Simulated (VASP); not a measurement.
The system is Na4Ca3.

```
Na Ca
1.0
     4.99716    0.00000    0.00000
     0.00000    4.99716    0.00000
     0.00000    0.00000    4.99716
Na Ca
4 3
Direct
  0.50000 0.50000 0.50000
  0.50000 0.00000 0.00000
  0.00000 0.50000 0.00000
  0.00000 0.00000 0.50000
  0.50000 0.50000 0.00000
  0.00000 0.50000 0.50000
  0.50000 0.00000 0.50000
```

The cell was generated, and may not be a known phase.

```yaml
Program: VASP 6.6.1
Task: relaxation of cell and atoms
Functional: PBE
Potentials_or_basis: VASP PAW PBE potentials, release 64 (Na_pv, Ca_sv)
Cutoff: 500 eV
k_mesh: 4 × 4 × 4
Occupations: gaussian, width 0.1 eV
Spin: no spin polarisation
```

At the start: pressure 37.7 GPa; volume 17.83 Å³/atom.

Question: Where does the relaxation end?

Answer: Over 6 steps the energy falls by 1780.6 meV/atom and the volume is 45.51 Å³/atom (+155.3 %); space group Pm-3m (No. 221, to 0.1 Å) before and after.

The path:
```csv
step,energy change (eV),largest force (eV/Å),pressure (GPa),volume (Å³)
1,0.0000,0.0000,37.71,124.79
2,-10.5515,0.0000,7.35,216.94
3,-12.2136,0.0000,2.06,278.12
4,-10.6753,0.0000,-5.24,432.91
5,-12.4391,0.0000,0.61,305.74
6,-12.4645,0.0000,0.03,318.56
```

Final structure:
```
Na Ca
1.0
     6.82965    0.00000    0.00000
     0.00000    6.82965    0.00000
     0.00000    0.00000    6.82965
Na Ca
4 3
Direct
  0.50000 0.50000 0.50000
  0.50000 0.00000 0.00000
  0.00000 0.50000 0.00000
  0.00000 0.00000 0.50000
  0.50000 0.50000 0.00000
  0.00000 0.50000 0.50000
  0.50000 0.00000 0.50000
```

Caveat: the volume moved by over 15 % at a fixed basis, so the end points are rough.

The PBE cell relaxation behind this (7 atoms in its input) took 5.7 min of wall time on one MPI rank of Intel Xeon 8481C. The command was `mpirun -np 1 vasp_std > vasp.out`. The host was shared, so the time is rough.
